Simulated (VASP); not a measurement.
# TiSi3O8 (Pmm2) in VASP: notebook

TiSi3O8 is run at these levels: PBE, r2SCAN; tasks: single point.

Everything below comes from runs of VASP 6.6.1. Logs are shortened: lines on timing, memory, paths and dates and some standing lists are left out, and cuts for length are marked.

## Step 1: The cell of the first run

The structure is orthorhombic, space group Pmm2 (No. 25). The conventional cell has a = 2.886 Å, b = 6.262 Å, c = 6.870 Å, α = 90.00°, β = 90.00°, γ = 90.00°. Within 2.2 Å of Si (site symmetry m) lie 4 O at 1.62 to 1.79 Å. Within 2.2 Å of Si (site symmetry mm2) lie 4 O at 1.63 to 1.66 Å. O (site symmetry m) has 1 Si at 1.63 Å and 1 Ti at 1.88 Å within 2.2 Å. O (site symmetry m) has 2 Si at 1.64 Å within 2.2 Å. O (site symmetry mm2) has 2 Si at 1.66 Å within 2.2 Å. Within 2.2 Å of O (site symmetry mm2) lie 2 Si at 1.62 Å. O (site symmetry mm2) has 2 Ti at 1.80 Å within 2.4 Å. Within 2.4 Å of O (site symmetry mm2) lie 2 Si at 1.79 Å and 2 Ti at 2.30 Å.

## Step 2: Single point, PBE

INCAR reads:

```
SYSTEM = TiSi3O8
PREC = Accurate ; ENCUT = 520
EDIFF = 1E-6 ; ISMEAR = -1
SIGMA = 0.02 ; LREAL = .False.
LASPH = .True. ; NELM = 100
ALGO = Normal ; ISIF = 2
LWAVE = .False. ; LCHARG = .True.
GGA = PE ; LELF = .True.
LVHAR = .True. ; NBANDS = 48
```

KPOINTS reads:

```
Automatic mesh
0
Gamma
  8 4 4
  0 0 0
```

POSCAR reads:

```
TiSi3O8
1.0
    2.8858798741      0.0000000000      0.0000000000
    0.0000000000      6.2620506773      0.0000000000
    0.0000000000      0.0000000000      6.8697320130
Si O Ti
3 8 1
Direct
    0.0000000000      0.7483158505     -0.0387039207
    0.5000000000      0.0000000000      0.5144392465
    0.0000000000      0.2516841495     -0.0387039207
    0.5000000000      0.7872157712      0.6499090563
    0.5000000000      0.7187825395      0.0720229969
    0.0000000000      0.0000000000      0.3952656189
    0.0000000000      0.0000000000      0.9053806717
    0.5000000000      0.2127842288      0.6499090563
    0.5000000000      0.2812174605      0.0720229969
    0.0000000000      0.5000000000      0.4154871816
    0.0000000000      0.5000000000      0.8318450880
    0.5000000000      0.5000000000      0.5711259283
```

Potentials or basis: VASP PAW PBE potentials, release 64 (Si, O, Ti_sv).

Started as:

```console
> cat potpaw_PBE.64/Si/POTCAR potpaw_PBE.64/O/POTCAR potpaw_PBE.64/Ti_sv/POTCAR > POTCAR
> mpirun -np 1 vasp_std > vasp.out
```

OUTCAR:

```text
SYSTEM = TiSi3O8
   PREC = Accurate
   ENCUT = 520
   EDIFF = 1E-6
   ISMEAR = -1
   LREAL = .False.
   LASPH = .True.
   NELM = 100
   ISIF = 2
   GGA = PE

 ion  position               nearest neighbor table
   1  0.000  0.748  0.961-   7 1.62   5 1.64   5 1.64  11 1.79   3 3.11
   2  0.500  0.000  0.514-   4 1.63   8 1.63   6 1.66   6 1.66
   3  0.000  0.252  0.961-   7 1.62   9 1.64   9 1.64  11 1.79   1 3.11
   4  0.500  0.787  0.650-   2 1.63  12 1.88
   5  0.500  0.719  0.072-   1 1.64   1 1.64
   6  0.000  0.000  0.395-   2 1.66   2 1.66
   7  0.000  0.000  0.905-   1 1.62   3 1.62
   8  0.500  0.213  0.650-   2 1.63  12 1.88
   9  0.500  0.281  0.072-   3 1.64   3 1.64
  10  0.000  0.500  0.415-  12 1.80  12 1.80
  11  0.000  0.500  0.832-   1 1.79   3 1.79  12 2.30  12 2.30
  12  0.500  0.500  0.571-  10 1.80  10 1.80   4 1.88   8 1.88  11 2.30  11 2.30

  LATTYP: Found a simple orthorhombic cell.
 ALAT       =     2.8858798741
 B/A-ratio  =     2.1698930484
 C/A-ratio  =     2.3804636065

  Lattice vectors:

 A1 = (   2.8858798741,   0.0000000000,   0.0000000000)
 A2 = (   0.0000000000,   6.2620506773,   0.0000000000)
 A3 = (   0.0000000000,   0.0000000000,   6.8697320130)

Analysis of symmetry for initial positions (statically):
=====================================================================
 Subroutine PRICEL returns:
 Original cell was already a primitive cell.

 Routine SETGRP: Setting up the symmetry group for a
 simple orthorhombic supercell.

 Subroutine GETGRP returns: Found  4 space group operations
 (whereof  4 operations were pure point group operations)
 out of a pool of  8 trial point group operations.

The static configuration has the point symmetry C_2v.

Analysis of symmetry for dynamics (positions and initial velocities):
=====================================================================
 Subroutine PRICEL returns:
 Original cell was already a primitive cell.

 Routine SETGRP: Setting up the symmetry group for a
 simple orthorhombic supercell.

 Subroutine GETGRP returns: Found  4 space group operations
 (whereof  4 operations were pure point group operations)
 out of a pool of  8 trial point group operations.

The dynamic configuration has the point symmetry C_2v.

[... 125 lines left out ...]
   ISYM   =      2    0-nonsym 1-usesym 2-fastsym
   POTIM  = 0.5000    time-step for ionic-motion
   TEBEG  =    0.0;   TEEND  =   0.0 temperature during run
   PSTRESS=    0.0 pullay stress
   NELECT =      72.0000    total number of electrons
   NUPDOWN=      -1.0000    fix difference up-down
   EMIN   =  10.00;   EMAX   =-10.00  energy-range for DOS
   EFERMI =   0.00;   METHOD = LEGACY
   ISMEAR =    -1;   SIGMA  =   0.02  broadening in eV -4-tet -1-fermi 0-gaus
   EFERMI_NEDOS =   21; number of points for ismear=-14 and -15
   IALGO  =     38    algorithm
   IMIX   =      4    mixing-type and parameters
     AMIX     =   0.40;   BMIX     =  1.00
     AMIX_MAG =   1.60;   BMIX_MAG =  1.00
  volume/ion in A,a.u.               =      10.35        69.82
  Fermi-wavevector in a.u.,A,eV,Ry     =   1.365235  2.579920 25.359450  1.863867
  Thomas-Fermi vector in A             =   2.491481
   LORBIT       =      0    0 simple, 1 ext, 2 COOP (PROOUT), +10 PAW based schemes
   GGA     = PE    functional components
   LHFCALC =     F    Hartree Fock is set to
   AEXX    =    0.0000 exact exchange contribution
   IVDW    =     0    specifies the selected vdW correction
   LEPSILON=     F    determine dielectric tensor
   LRPA    =     F    only Hartree local field effects (RPA)
 non-spin polarized calculation
  energy-cutoff  :      520.00
  volume of cell :      124.15
 maximum number of plane-waves:      3368
 NGX is ok and might be reduce to    24

 number of electron      72.0000015 magnetization

 Free energy of the ion-electron system (eV)
  ---------------------------------------------------
  ext. energy  EPLUGINS =         0.00000000
  ---------------------------------------------------
  free energy    TOTEN  =       -94.39887903 eV

  energy without entropy =      -94.39887903  energy(sigma->0) =      -94.39887903

 E-fermi :   4.5121     XC(G=0): -10.7158

 val. band max:        4.0355614845   @ k =   0.3750   0.5000   0.0000
 cond. band min:       7.3367389917   @ k =   0.3750   0.5000   0.0000
 fundamental gap:      3.3011775072
 Fermi energy:         4.5120874626

 k-point     1 :       0.0000    0.0000    0.0000
  band No.  band energies     occupation
      1     -52.0866      2.00000
      2     -28.4781      2.00000
      3     -28.3900      2.00000
      4     -28.1767      2.00000
      5     -16.2337      2.00000
      6     -15.3009      2.00000
[... 1213 lines left out ...]
     47      13.9990      0.00000
     48      14.3163      0.00000

 [... further k-points ...]

------------------------ aborting loop because EDIFF is reached ----------------------------------------

  FORCE on cell =-STRESS in cart. coord.  units (eV):
  Direction    XX          YY          ZZ          XY          YZ          ZX
  --------------------------------------------------------------------------------------
  -------------------------------------------------------------------------------------
  Total        5.6124597      5.8451248      4.2021872      0.0000000      0.0000000      0.0000000
  in kB       72.4317867     75.4344531     54.2314677      0.0000000      0.0000000      0.0000000
  external PRESSURE =      67.3659025 kB  Pullay stress =       0.0000000 kB

 VOLUME and BASIS-vectors are now :
 -----------------------------------------------------------------------------
  energy-cutoff  :      520.00
  volume of cell :      124.15
      direct lattice vectors                 reciprocal lattice vectors
     2.885879874  0.000000000  0.000000000     0.346514770  0.000000000  0.000000000
     0.000000000  6.262050677  0.000000000     0.000000000  0.159692096  0.000000000
     0.000000000  0.000000000  6.869732013     0.000000000  0.000000000  0.145566086

 POSITION                                       TOTAL-FORCE (eV/Angst)
 -----------------------------------------------------------------------------------
      0.00000      4.68599      6.60385         0.000000     -0.075859     -0.255252
      1.44294      0.00000      3.53406         0.000000      0.000000     -0.095348
      0.00000      1.57606      6.60385         0.000000      0.075859     -0.255252
      1.44294      4.92959      4.46470         0.000000     -0.187928      0.307462
      1.44294      4.50105      0.49478         0.000000     -0.092556      0.455521
      0.00000      0.00000      2.71537         0.000000      0.000000     -0.422603
      0.00000      0.00000      6.21972         0.000000      0.000000     -0.108756
      1.44294      1.33247      4.46470         0.000000      0.187928      0.307462
      1.44294      1.76100      0.49478         0.000000      0.092556      0.455521
      0.00000      3.13103      2.85429         0.000000      0.000000     -0.401562
      0.00000      3.13103      5.71455         0.000000      0.000000     -0.144441
      1.44294      3.13103      3.92348         0.000000      0.000000      0.157249
 -----------------------------------------------------------------------------------
    total drift:                                0.000000      0.000000     -0.000880

  FREE ENERGIE OF THE ION-ELECTRON SYSTEM (eV)
  ---------------------------------------------------
  free  energy   TOTEN  =       -94.3988790304 eV

  energy  without entropy=      -94.3988790304  energy(sigma->0) =      -94.39887903
```

OSZICAR:

```text
N       E                     dE             d eps       ncg     rms          rms(c)
DAV:   1     0.664633676008E+03    0.66463E+03   -0.37665E+04  4320   0.154E+03
DAV:   2    -0.376516242284E+02   -0.70229E+03   -0.66912E+03  4976   0.406E+02
DAV:   3    -0.107397733707E+03   -0.69746E+02   -0.69114E+02  5616   0.135E+02
DAV:   4    -0.111003074092E+03   -0.36053E+01   -0.35982E+01  6760   0.261E+01
DAV:   5    -0.111074644883E+03   -0.71571E-01   -0.71562E-01  5328   0.311E+00    0.339E+01
DAV:   6    -0.948274943774E+02    0.16247E+02   -0.63979E+01  5672   0.579E+01    0.137E+01
DAV:   7    -0.948223712577E+02    0.51231E-02   -0.14806E+01  5840   0.262E+01    0.106E+01
DAV:   8    -0.943676075185E+02    0.45476E+00   -0.82569E-01  5904   0.900E+00    0.465E+00
DAV:   9    -0.944017479213E+02   -0.34140E-01   -0.30719E-01  6344   0.334E+00    0.127E+00
DAV:  10    -0.944000246300E+02    0.17233E-02   -0.82921E-02  6256   0.208E+00    0.471E-01
DAV:  11    -0.943993405854E+02    0.68404E-03   -0.76865E-03  5504   0.543E-01    0.283E-01
DAV:  12    -0.943988256547E+02    0.51493E-03   -0.44062E-03  5888   0.368E-01    0.718E-02
DAV:  13    -0.943988713830E+02   -0.45728E-04   -0.34870E-04  5536   0.134E-01    0.299E-02
DAV:  14    -0.943988783921E+02   -0.70091E-05   -0.57500E-05  5480   0.432E-02    0.139E-02
DAV:  15    -0.943988790304E+02   -0.63824E-06   -0.43788E-06  5040   0.131E-02
   1 F= -.94398879E+02 E0= -.94398879E+02  d E =-.227391E-11
```

stdout:

```text
POSCAR found type information on POSCAR SiO Ti
 POSCAR found :  3 types and      12 ions
 scaLAPACK will be used
 LDA part: xc-table for (Slater+PW92), standard interpolation
 POSCAR, INCAR and KPOINTS ok, starting setup
 FFT: planning ... GRIDC
 FFT: planning ... GRID_SOFT
 FFT: planning ... GRID
 WAVECAR not read
 entering main loop
```

Run time: 2.1 min. Hardware: 1 thread of Intel Xeon 6975P-C (Granite Rapids), shared host; peak memory 0.36 GiB.

What came out:

* Free energy: -94.3989 eV
* Pressure: 6.7 GPa
* Largest force: 0.465 eV/Å
* Band gap on the k mesh: 3.30 eV

Forces in eV/Å, atoms in the order of the input:
```
Si   0.000 -0.076 -0.255
Si   0.000  0.000 -0.095
Si   0.000  0.076 -0.255
O    0.000 -0.188  0.307
O    0.000 -0.093  0.456
O    0.000  0.000 -0.423
O    0.000  0.000 -0.109
O    0.000  0.188  0.307
O    0.000  0.093  0.456
O    0.000  0.000 -0.402
O    0.000  0.000 -0.144
Ti   0.000  0.000  0.157
```

Stress tensor (GPa, compression positive):
```
7.24 0.00 0.00
0.00 7.54 0.00
0.00 0.00 5.42
```

Caveat: the cell stands under pressure. A k mesh can miss the band edges.

## Step 3: Single point, r2SCAN

POSCAR is that of step 2.

INCAR.step1 reads:

```
SYSTEM = TiSi3O8
ALGO     = Normal         ! electronic algorithm
EDIFF    = 1E-4           ! SCF threshold, eV
ENCUT    = 520            ! plane-wave cutoff, eV
GGA      = PE             ! functional
ISMEAR   = 0              ! smearing method
LASPH    = .True.         ! aspherical terms in the spheres
LCHARG   = .False.        ! write CHGCAR
LREAL    = .False.        ! projectors in reciprocal space
LWAVE    = .True.         ! write WAVECAR
NBANDS   = 48             ! bands
NELM     = 80             ! most SCF steps
PREC     = Accurate       ! precision mode
SIGMA    = 0.01           ! smearing width, eV
```

INCAR.step2 reads:

```
SYSTEM = TiSi3O8
ALGO     = Normal         ! electronic algorithm
EDIFF    = 1E-6           ! SCF threshold, eV
ENCUT    = 520            ! plane-wave cutoff, eV
ISIF     = 2              ! what is computed and relaxed
ISMEAR   = 0              ! smearing method
ISTART   = 1            
LASPH    = .True.         ! aspherical terms in the spheres
LCHARG   = .True.         ! write CHGCAR
LELF     = .True.         ! ELF
LMIXTAU  = .True.       
LREAL    = .False.        ! projectors in reciprocal space
LVHAR    = .True.       
LWAVE    = .False.        ! write WAVECAR
METAGGA  = R2SCAN         ! meta-GGA
NBANDS   = 48             ! bands
NELM     = 80             ! most SCF steps
PREC     = Accurate       ! precision mode
SIGMA    = 0.01           ! smearing width, eV
```

KPOINTS reads:

```
k-points
0
Gamma
  8 4 4
  0 0 0
```

Potentials or basis: VASP PAW PBE potentials, release 64 (Si, O, Ti_sv).

Started as:

```console
> cat potpaw_PBE.64/Si/POTCAR potpaw_PBE.64/O/POTCAR potpaw_PBE.64/Ti_sv/POTCAR > POTCAR
> cp INCAR.step1 INCAR
> mpirun -np 1 vasp_std > vasp.out
> cp INCAR.step2 INCAR
> mpirun -np 1 vasp_std > vasp.out
```

OUTCAR:

```text
SYSTEM = TiSi3O8
   EDIFF = 1E-6
   ENCUT = 520
   ISIF = 2
   ISMEAR = 0
   ISTART = 1
   LASPH = .True.
   LREAL = .False.
   METAGGA = R2SCAN
   NELM = 80
   PREC = Accurate

 ion  position               nearest neighbor table
   1  0.000  0.748  0.961-   7 1.62   5 1.64   5 1.64  11 1.79   3 3.11
   2  0.500  0.000  0.514-   4 1.63   8 1.63   6 1.66   6 1.66
   3  0.000  0.252  0.961-   7 1.62   9 1.64   9 1.64  11 1.79   1 3.11
   4  0.500  0.787  0.650-   2 1.63  12 1.88
   5  0.500  0.719  0.072-   1 1.64   1 1.64
   6  0.000  0.000  0.395-   2 1.66   2 1.66
   7  0.000  0.000  0.905-   1 1.62   3 1.62
   8  0.500  0.213  0.650-   2 1.63  12 1.88
[... 1456 lines left out ...]
  energy-cutoff  :      520.00
  volume of cell :      124.15
      direct lattice vectors                 reciprocal lattice vectors
     2.885879874  0.000000000  0.000000000     0.346514770  0.000000000  0.000000000
     0.000000000  6.262050677  0.000000000     0.000000000  0.159692096  0.000000000
     0.000000000  0.000000000  6.869732013     0.000000000  0.000000000  0.145566086

 POSITION                                       TOTAL-FORCE (eV/Angst)
 -----------------------------------------------------------------------------------
      0.00000      4.68599      6.60385        -0.000000     -0.009743      0.005502
      1.44294      0.00000      3.53406         0.000000      0.000000     -0.048333
      0.00000      1.57606      6.60385         0.000000      0.009743      0.005502
      1.44294      4.92959      4.46470         0.000000      0.020708      0.049539
      1.44294      4.50105      0.49478         0.000000     -0.013303      0.016892
      0.00000      0.00000      2.71537         0.000000      0.000000     -0.019198
      0.00000      0.00000      6.21972         0.000000      0.000000     -0.020441
      1.44294      1.33247      4.46470         0.000000     -0.020708      0.049539
      1.44294      1.76100      0.49478         0.000000      0.013303      0.016892
      0.00000      3.13103      2.85429         0.000000      0.000000     -0.182222
      0.00000      3.13103      5.71455         0.000000      0.000000     -0.023469
      1.44294      3.13103      3.92348         0.000000      0.000000      0.149796
 -----------------------------------------------------------------------------------
    total drift:                                0.000000      0.000000     -0.002481

  FREE ENERGIE OF THE ION-ELECTRON SYSTEM (eV)
  ---------------------------------------------------
  free  energy   TOTEN  =      -120.7677089316 eV

  energy  without entropy=     -120.7677089316  energy(sigma->0) =     -120.76770893
```

It took 7 min on 1 thread of Intel Xeon 6975P-C (Granite Rapids), shared host; peak memory 0.39 GiB.

Results:

- Free energy: -120.7677 eV
- Pressure: 0.6 GPa
- Largest force: 0.182 eV/Å
- Band gap on the k mesh: 3.77 eV

Forces in eV/Å, atoms in the order of the input:
```
Si   0.000 -0.010  0.006
Si   0.000  0.000 -0.048
Si   0.000  0.010  0.006
O    0.000  0.021  0.050
O    0.000 -0.013  0.017
O    0.000  0.000 -0.019
O    0.000  0.000 -0.020
O    0.000 -0.021  0.050
O    0.000  0.013  0.017
O    0.000  0.000 -0.182
O    0.000  0.000 -0.023
Ti   0.000  0.000  0.150
```

Stress tensor (GPa, compression positive):
```
0.96 0.00 0.00
0.00 0.69 0.00
0.00 0.00 0.13
```

Caveat: the PAW data sets were made with another functional, which shifts forces and pressure a little.
